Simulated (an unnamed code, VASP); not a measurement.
One calculation of InSb, two programs

```
In Sb
1.0
     0.00000    2.98962    2.98962
     2.98962    0.00000    2.98962
     2.98962    2.98962    0.00000
In Sb
1 1
Direct
  0.00000 0.00000 0.00000
  0.50000 0.50000 0.50000
```

Alike in both runs: functional LDA; k mesh 12 × 12 × 12; occupations gaussian, width 0.1 eV; no spin polarisation.

The unnamed code relaxed the structure, and its values are those at the end. VASP's run is a single point on that final structure, the one shown.

```csv
,VASP,unnamed code
version,VASP 6.6.1,unnamed code
potentials or method,"VASP PAW LDA potentials, release 64 (In_d, Sb)","scalar-relativistic, plane waves, PAW"
plane-wave cutoff (eV),500,420
valence electrons in the cell,18,28
```

The unnamed code gave:

```
gap on the k mesh at the Fermi level (eV) : none
pressure (GPa)                            : 0.0
```

Problem. What did VASP give for the same quantities?

Solution. gap on the k mesh at the Fermi level (eV): none; pressure (GPa): 0.2.

LDA's correlation is that of Perdew and Zunger in VASP and of Perdew and Wang (1992) in the unnamed code. A gap of «none» marks a metal or a gap that the smearing closes. VASP's potentials hold 18 valence electrons a cell and the unnamed code's 28, so a difference there can come from the potentials and not from the codes.

Spin-orbit coupling is off throughout.

Time and hardware:

- unnamed code: 11 s of wall time on 2 threads of an Intel Xeon Platinum 8488C (Sapphire Rapids), started by `dft run input.yaml --threads 2 --pin off --max-ram 5120MiB --backend cpu --events-out ev --progress --plain --runs-dir out`.

Each time is that of a single run on a shared host, so it is rough. The unnamed code's time covers its whole relaxation, of 6 steps. The unnamed code was a development build.
